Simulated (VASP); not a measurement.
Write the native input for VASP 6.6.1 that does the following.

```yaml
Task: single point
Functional: PBE
Potentials_or_basis: VASP PAW PBE potentials, release 64 (Hg, Te)
Cutoff: 520 eV
k_mesh: 6 × 6 × 4
Occupations: gaussian, width 0.02 eV
Spin: no spin polarisation
Dipole_correction: no
Further_INCAR_settings: ALGO = Normal; EDIFF = 1e-06; NBANDS = 36
```

The structure of HgTe lies in POSCAR:

```
HgTe
1.0
    4.6554375016      0.0000000000      0.0000000000
   -2.3277187508      4.0317271421      0.0000000000
    0.0000000000      0.0000000000     10.4231886400
Hg Te
3 3
Direct
    0.3161415300      0.3161415300      0.0000000000
    0.0000000000      0.6838584700      0.6666666700
    0.6838584700      0.0000000000      0.3333333300
    0.4855709500      0.4855709500      0.5000000000
    0.0000000000      0.5144290500      0.1666666700
    0.5144290500      0.0000000000      0.8333333300
```

The input as run:

INCAR

```
  PREC = Accurate
  ENCUT = 520
  EDIFF = 1E-6
  ISMEAR = 0
  SIGMA = 0.02
  LREAL = False
  LASPH = True
  NELM = 60
  ALGO = Normal
  ISIF = 2
  LWAVE = False
  LCHARG = False
  GGA = PE
  NBANDS = 36
```

KPOINTS

```
regular mesh
0
Gamma
  6 6 4
```

Potentials or basis: VASP PAW PBE potentials, release 64 (Hg, Te).

Run with:

```bash
$ cat potpaw_PBE.64/Hg/POTCAR potpaw_PBE.64/Te/POTCAR > POTCAR
$ mpirun -np 1 vasp_std > vasp.out
```

Results of the run:

The pressure is 1.2 GPa and the largest force is 0.179 eV/Å. The band gap on the k mesh is 0.63 eV, indirect (least direct gap 0.81 eV).

Caveat: spin-orbit coupling is left out, which moves the levels of the heavy elements.

Wall time 90 s on 1 thread of AMD EPYC 9R45 96-Core Processor (Zen 5), with other jobs on the host, peak memory 0.36 GiB.
